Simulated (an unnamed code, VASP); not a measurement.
Fe in VASP and in the unnamed code

INCAR

```
PREC = Accurate
ENCUT = 520
EDIFF = 1E-6
ISMEAR = -1
SIGMA = 0.05
LREAL = F
LASPH = T
NELM = 150
ALGO = Normal
ISIF = 2
LWAVE = F
LCHARG = T
ISPIN = 2
MAGMOM = 2.132
LORBIT = 11
LMAXMIX = 4
GGA = PS
LELF = T
LVHAR = T
NBANDS = 14
```

File KPOINTS:

```
Automatic mesh
0
Gamma
  26 26 26
```

File POSCAR:

```
Fe
1.0
   -1.4477149890      1.4477149890      1.4477149890
    1.4477149890     -1.4477149890      1.4477149890
    1.4477149890      1.4477149890     -1.4477149890
Fe
1
Direct
    0.0000000000      0.0000000000      0.0000000000
```

Input for the unnamed code:

```yaml
crystal:
  lattice:
    - [-1.4477149887, 1.4477149887, 1.4477149887]
    - [1.4477149887, -1.4477149887, 1.4477149887]
    - [1.4477149887, 1.4477149887, -1.4477149887]
  atoms:
    - { symbol: Fe, position: [0.0, 0.0, 0.0], spin: 2.132 }
hamiltonian:
  xc: pbesol
  pseudopotentials:
    kind: paw
    paw:
      Fe: "pseudopotentials/Fe.paw"
basis:
  ecutwfc: 420
  fft_grid_basis: typed
kpoints:
  mp_grid: { grid: [26, 26, 26], shift: [0, 0, 0] }
magnetization:
  spin_polarized: true
scf:
  occupations: { method: fermi_dirac, width: 0.05 }
output:
  stress: true
```

Alike in both runs: task single point; functional PBEsol; k mesh 26 × 26 × 26; occupations fermi-dirac, width 0.05 eV; collinear spin.

|  | VASP | unnamed code |
| --- | --- | --- |
| version | VASP 6.6.1 | unnamed code |
| potentials or method | VASP PAW PBE potentials, release 64 (Fe) | plane waves (420 eV) with PAW, scalar-relativistic |
| plane-wave cutoff (eV) | 520 | 420 |
| valence electrons in the cell | 8 | 16 |

|  | VASP | unnamed code | unnamed code less VASP |
| --- | --- | --- | --- |
| pressure (GPa) | -18.7 | -19.2 | -0.47 |
| net moment per atom (μB) | 2.31 | 2.28 | -0.025 |
| size of the moment on the site where the two differ most (μB) | 2.31 | 2.33 | +0.022 |

VASP's potentials were made for PBE, not for PBEsol, and the unnamed code warns of the same on its side. Site moments also hang on the region over which each program counts them. VASP's potentials hold 8 valence electrons a cell and the unnamed code's 16, so a difference there can come from the potentials and not from the codes.
